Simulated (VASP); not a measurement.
# CoSi2 (Fm-3m) in VASP: further runs

Runs on CoSi2. Level: PBE. Tasks: single point.

All numbers are computed with VASP 6.6.1; they aren't measurements. Logs are shortened: lines on timing, memory, paths and dates and some standing lists are left out, and cuts for length are marked.

## 1. The cell of the first run

Symmetry: Fm-3m, No. 225, cubic system. The conventional cell has a = 4.756 Å, b = 4.756 Å, c = 4.756 Å, α = 90.00°, β = 90.00°, γ = 90.00°. Co (site symmetry m-3m) has 8 Si at 2.06 Å within 2.7 Å. Within 2.7 Å of Si (site symmetry -43m) lie 4 Co at 2.06 Å and 6 Si at 2.38 Å.

## 2. Single point, PBE (8.96 Å³/atom)

Contents of INCAR:

```
SYSTEM = CoSi2
PREC = Accurate ; ENCUT = 600
EDIFF = 1E-6 ; ISMEAR = -1
SIGMA = 0.05 ; LREAL = .FALSE.
LASPH = .TRUE. ; NELM = 120
ALGO = Normal ; ISIF = 2
LWAVE = .FALSE. ; LCHARG = .FALSE.
GGA = PE ; NBANDS = 16
GGA_COMPAT = .FALSE.
```

Contents of KPOINTS:

```
regular mesh
0
G
  11 11 11
  0 0 0
```

Contents of POSCAR:

```
CoSi2
1.0
    0.0000000000      2.3778069167      2.3778069167
    2.3778069167      0.0000000000      2.3778069167
    2.3778069167      2.3778069167      0.0000000000
Co Si
1 2
Direct
    0.0000000000      0.0000000000      0.0000000000
    0.2500000000      0.2500000000      0.2500000000
    0.7500000000      0.7500000000      0.7500000000
```

Potentials or basis: VASP PAW PBE potentials, release 64 (Co, Si).

The run is started by

```sh
cat potpaw_PBE.64/Co/POTCAR potpaw_PBE.64/Si/POTCAR > POTCAR
mpirun -np 1 vasp_std > vasp.out
```

OUTCAR:

```text
SYSTEM = CoSi2
   PREC = Accurate
   ENCUT = 600
   EDIFF = 1E-6
   ISMEAR = -1
   LREAL = .FALSE.
   LASPH = .TRUE.
   NELM = 120
   ISIF = 2
   GGA = PE

 ion  position               nearest neighbor table
   1  0.000  0.000  0.000-   3 2.06   3 2.06   3 2.06   2 2.06   3 2.06   2 2.06   2 2.06   2 2.06

   2  0.250  0.250  0.250-   1 2.06   1 2.06   1 2.06   1 2.06   3 2.38   3 2.38   3 2.38   3 2.38
                             3 2.38   3 2.38
   3  0.750  0.750  0.750-   1 2.06   1 2.06   1 2.06   1 2.06   2 2.38   2 2.38   2 2.38   2 2.38
                             2 2.38   2 2.38

  LATTYP: Found a face centered cubic cell.
 ALAT       =     4.7556138334

  Lattice vectors:

 A1 = (   0.0000000000,   2.3778069167,   2.3778069167)
 A2 = (   2.3778069167,   0.0000000000,   2.3778069167)
 A3 = (   2.3778069167,   2.3778069167,   0.0000000000)

Analysis of symmetry for initial positions (statically):
=====================================================================
 Subroutine PRICEL returns:
 Original cell was already a primitive cell.

 Routine SETGRP: Setting up the symmetry group for a
 face centered cubic supercell.

 Subroutine GETGRP returns: Found 48 space group operations
 (whereof 48 operations were pure point group operations)
 out of a pool of 48 trial point group operations.

The static configuration has the point symmetry O_h .

Analysis of symmetry for dynamics (positions and initial velocities):
=====================================================================
 Subroutine PRICEL returns:
 Original cell was already a primitive cell.

 Routine SETGRP: Setting up the symmetry group for a
 face centered cubic supercell.

 Subroutine GETGRP returns: Found 48 space group operations
 (whereof 48 operations were pure point group operations)
 out of a pool of 48 trial point group operations.

The dynamic configuration has the point symmetry O_h .

 Subroutine INISYM returns: Found 48 space group operations
 (whereof 48 operations are pure point group operations),
 and found     1 'primitive' translations

----------------------------------------------------------------------------------------

                                     Primitive cell

  volume of cell :      26.8881

  direct lattice vectors                    reciprocal lattice vectors
     0.000000000  2.377806917  2.377806917    -0.210277797  0.210277797  0.210277797
     2.377806917  0.000000000  2.377806917     0.210277797 -0.210277797  0.210277797
     2.377806917  2.377806917  0.000000000     0.210277797  0.210277797 -0.210277797

  length of vectors
     3.362726790  3.362726790  3.362726790     0.364211828  0.364211828  0.364211828

  position of ions in fractional coordinates (direct lattice)
     0.000000000  0.000000000  0.000000000
     0.250000000  0.250000000  0.250000000
     0.750000000  0.750000000  0.750000000

  ion indices of the primitive-cell ions
   primitive index   ion index
                 1           1
                 2           2
                 3           3

----------------------------------------------------------------------------------------

 KPOINTS: regular mesh

Automatic generation of k-mesh.
 Grid dimensions read from file:
 generate k-points for:   11   11   11

 Generating k-lattice:

  Cartesian coordinates                     Fractional coordinates (reciprocal lattice)
    -0.019116163  0.019116163  0.019116163     0.090909091  0.000000000  0.000000000
     0.019116163 -0.019116163  0.019116163     0.000000000  0.090909091  0.000000000
     0.019116163  0.019116163 -0.019116163     0.000000000  0.000000000  0.090909091

  Length of vectors
     0.033110166  0.033110166  0.033110166

  Shift w.r.t. Gamma in fractional coordinates (k-lattice)
     0.000000000  0.000000000  0.000000000

 Subroutine IBZKPT returns following result:
 ===========================================

 Found     56 irreducible k-points:

 Following reciprocal coordinates:
            Coordinates               Weight
  0.000000  0.000000  0.000000      1.000000
  0.090909  0.000000  0.000000      8.000000
  0.181818  0.000000  0.000000      8.000000
  0.272727  0.000000  0.000000      8.000000
  0.363636  0.000000  0.000000      8.000000
  0.454545  0.000000  0.000000      8.000000
[... 16 lines left out ...]
 -0.272727  0.181818  0.000000     24.000000
 -0.181818  0.181818  0.000000     12.000000
 [... further k-points ...]
   k-points           NKPTS =     56   k-points in BZ     NKDIM =     56   number of bands    NBANDS=     16
   number of dos      NEDOS =    301   number of ions     NIONS =      3
   total plane-waves  NPLWV =  21952
   dimension x,y,z NGX =    28 NGY =   28 NGZ =   28
   dimension x,y,z NGXF=    56 NGYF=   56 NGZF=   56
   ions per type =               1   2
   NGX,Y,Z   is equivalent  to a cutoff of  13.84, 13.84, 13.84 a.u.
   NGXF,Y,Z  is equivalent  to a cutoff of  27.69, 27.69, 27.69 a.u.
 SYSTEM =  CoSi2
   PREC   = accura    normal or accurate (medium, high low for compatibility)
   ISTART =      0    job   : 0-new  1-cont  2-samecut
   ICHARG =      2    charge: 1-file 2-atom 10-const
   ISPIN  =      1    spin polarized calculation?
   LNONCOLLINEAR =      F non collinear calculations
   LSORBIT =      F    spin-orbit coupling
   LASPH  =      T    aspherical Exc in radial PAW
   ENCUT  =  600.0 eV  44.10 Ry    6.64 a.u.   6.72  6.72  6.72*2*pi/ulx,y,z
   NELM   =    120;   NELMIN=  2; NELMDL= -5     # of ELM steps
   EDIFF  = 0.1E-05   stopping-criterion for ELM
   LREAL  =      F    real-space projection
   EDIFFG = 0.1E-04   stopping-criterion for IOM
   NSW    =      0    number of steps for IOM
   IBRION =     -1    ionic relax: 0-MD 1-quasi-New 2-CG
   NFREE  =      0    steps in history (QN), initial steepest desc. (CG)
   ISIF   =      2    stress and relaxation
   ISYM   =      2    0-nonsym 1-usesym 2-fastsym
   POTIM  = 0.5000    time-step for ionic-motion
   TEBEG  =    0.0;   TEEND  =   0.0 temperature during run
   PSTRESS=    0.0 pullay stress
   NELECT =      17.0000    total number of electrons
   NUPDOWN=      -1.0000    fix difference up-down
   EMIN   =  10.00;   EMAX   =-10.00  energy-range for DOS
   EFERMI =   0.00;   METHOD = LEGACY
   ISMEAR =    -1;   SIGMA  =   0.05  broadening in eV -4-tet -1-fermi 0-gaus
   EFERMI_NEDOS =   21; number of points for ismear=-14 and -15
   IALGO  =     38    algorithm
   IMIX   =      4    mixing-type and parameters
     AMIX     =   0.40;   BMIX     =  1.00
     AMIX_MAG =   1.60;   BMIX_MAG =  1.00
  volume/ion in A,a.u.               =       8.96        60.48
  Fermi-wavevector in a.u.,A,eV,Ry     =   1.405091  2.655238 26.861732  1.974282
  Thomas-Fermi vector in A             =   2.527587
   LORBIT       =      0    0 simple, 1 ext, 2 COOP (PROOUT), +10 PAW based schemes
   GGA     = PE    functional components
   LHFCALC =     F    Hartree Fock is set to
   AEXX    =    0.0000 exact exchange contribution
   IVDW    =     0    specifies the selected vdW correction
   LEPSILON=     F    determine dielectric tensor
   LRPA    =     F    only Hartree local field effects (RPA)
 non-spin polarized calculation
  energy-cutoff  :      600.00
  volume of cell :       26.89
 maximum number of plane-waves:       914
   NGX = 13   NGY = 13   NGZ = 13

 number of electron      17.0000001 magnetization

 Free energy of the ion-electron system (eV)
  ---------------------------------------------------
  ext. energy  EPLUGINS =         0.00000000
  ---------------------------------------------------
  free energy    TOTEN  =       -15.60091059 eV

  energy without entropy =      -15.59817267  energy(sigma->0) =      -15.59954163

 E-fermi :  15.7560     XC(G=0): -13.4810

 val. band max:       15.7452385573   @ k =  -0.2727   0.2727   0.0000
 cond. band min:      15.8699105108   @ k =   0.2727   0.1818   0.0909
 fundamental gap:      0.1246719535
 Fermi energy:        15.7559981881

 k-point     1 :       0.0000    0.0000    0.0000
  band No.  band energies     occupation
      1      -0.4779      2.00000
      2       9.7210      2.00000
      3       9.7210      2.00000
      4       9.7210      2.00000
      5      12.2369      2.00000
      6      12.2369      2.00000
[... 8 lines left out ...]
     15      23.3980      0.00000
     16      23.3980      0.00000

 k-point     2 :       0.0909    0.0000    0.0000
  band No.  band energies     occupation
      1      -0.3135      2.00000
      2       9.5046      2.00000
      3       9.7806      2.00000
      4       9.7806      2.00000
      5      12.1839      2.00000
      6      12.1839      2.00000
[... 8 lines left out ...]
     15      22.4839      0.00000
     16      23.4407      0.00000

 k-point     3 :       0.1818    0.0000    0.0000
  band No.  band energies     occupation
      1       0.1746      2.00000
      2       8.8610      2.00000
      3       9.9305      2.00000
      4       9.9305      2.00000
      5      12.0915      2.00000
      6      12.0915      2.00000
[... 8 lines left out ...]
     15      22.7069      0.00000
     16      24.8501      0.00000

 k-point     4 :       0.2727    0.0000    0.0000
  band No.  band energies     occupation
      1       0.9707      2.00000
      2       7.8065      2.00000
      3      10.0839      2.00000
      4      10.0839      2.00000
      5      12.1189      2.00000
      6      12.1189      2.00000
[... 8 lines left out ...]
     15      23.9938      0.00000
     16      26.5375      0.00000
[... 324 lines left out ...]
 k-point    22 :      -0.3636    0.1818    0.0000
  band No.  band energies     occupation
      1       3.4194      2.00000
      2       5.8414      2.00000
      3       9.0687      2.00000
      4      10.5818      2.00000
      5      11.8489      2.00000
      6      11.9292      2.00000
[... 8 lines left out ...]
     15      26.8328      0.00000
     16      27.4586      0.00000

 k-point    23 :      -0.2727    0.1818    0.0000
  band No.  band energies     occupation
      1       2.2078      2.00000
      2       7.1678      2.00000
      3       9.0773      2.00000
      4      10.7212      2.00000
      5      11.4208      2.00000
      6      12.6139      2.00000
[... 8 lines left out ...]
     15      25.7020      0.00000
     16      28.0496      0.00000

 k-point    24 :      -0.1818    0.1818    0.0000
  band No.  band energies     occupation
      1       1.2357      2.00000
      2       8.0771      2.00000
      3       9.3689      2.00000
      4      10.5076      2.00000
      5      11.4342      2.00000
      6      12.5637      2.00000
[... 8 lines left out ...]
     15      25.4327      0.00000
     16      27.3310      0.00000

 [... further k-points ...]

------------------------ aborting loop because EDIFF is reached ----------------------------------------

  FORCE on cell =-STRESS in cart. coord.  units (eV):
  Direction    XX          YY          ZZ          XY          YZ          ZX
  --------------------------------------------------------------------------------------
  -------------------------------------------------------------------------------------
  Total       23.6146563     23.6146563     23.6146563     -0.0000000      0.0000000      0.0000000
  in kB     1407.1242855   1407.1242855   1407.1242855     -0.0000000      0.0000000      0.0000000
  external PRESSURE =    1407.1242855 kB  Pullay stress =       0.0000000 kB

 VOLUME and BASIS-vectors are now :
 -----------------------------------------------------------------------------
  energy-cutoff  :      600.00
  volume of cell :       26.89
      direct lattice vectors                 reciprocal lattice vectors
     0.000000000  2.377806917  2.377806917    -0.210277797  0.210277797  0.210277797
     2.377806917  0.000000000  2.377806917     0.210277797 -0.210277797  0.210277797
     2.377806917  2.377806917  0.000000000     0.210277797  0.210277797 -0.210277797

 POSITION                                       TOTAL-FORCE (eV/Angst)
 -----------------------------------------------------------------------------------
      0.00000      0.00000      0.00000         0.000000      0.000000     -0.000000
      1.18890      1.18890      1.18890        -0.000000      0.000000     -0.000000
      3.56671      3.56671      3.56671        -0.000000     -0.000000      0.000000
 -----------------------------------------------------------------------------------
    total drift:                               -0.000000     -0.000000      0.000000

  FREE ENERGIE OF THE ION-ELECTRON SYSTEM (eV)
  ---------------------------------------------------
  free  energy   TOTEN  =       -15.6009105850 eV

  energy  without entropy=      -15.5981726705  energy(sigma->0) =      -15.59954163
```

Run time: 28 s. Hardware: 1 thread of Intel Xeon 8481C, shared host; peak memory 0.18 GiB.

What came out:

| Item | Value |
| --- | --- |
| Free energy | -15.6009 eV |
| Pressure | 140.7 GPa |
| Band gap on the k mesh | zero (an odd number of electrons rules out a gap without spin polarisation) |

Caveat: the cell stands under pressure; an odd number of electrons without spin polarisation forces a metal; a magnetic or distorted state may lie lower.

[end of part 1 of 2]

The gap in the log of VASP goes by the Fermi energy; the results here count the filled bands.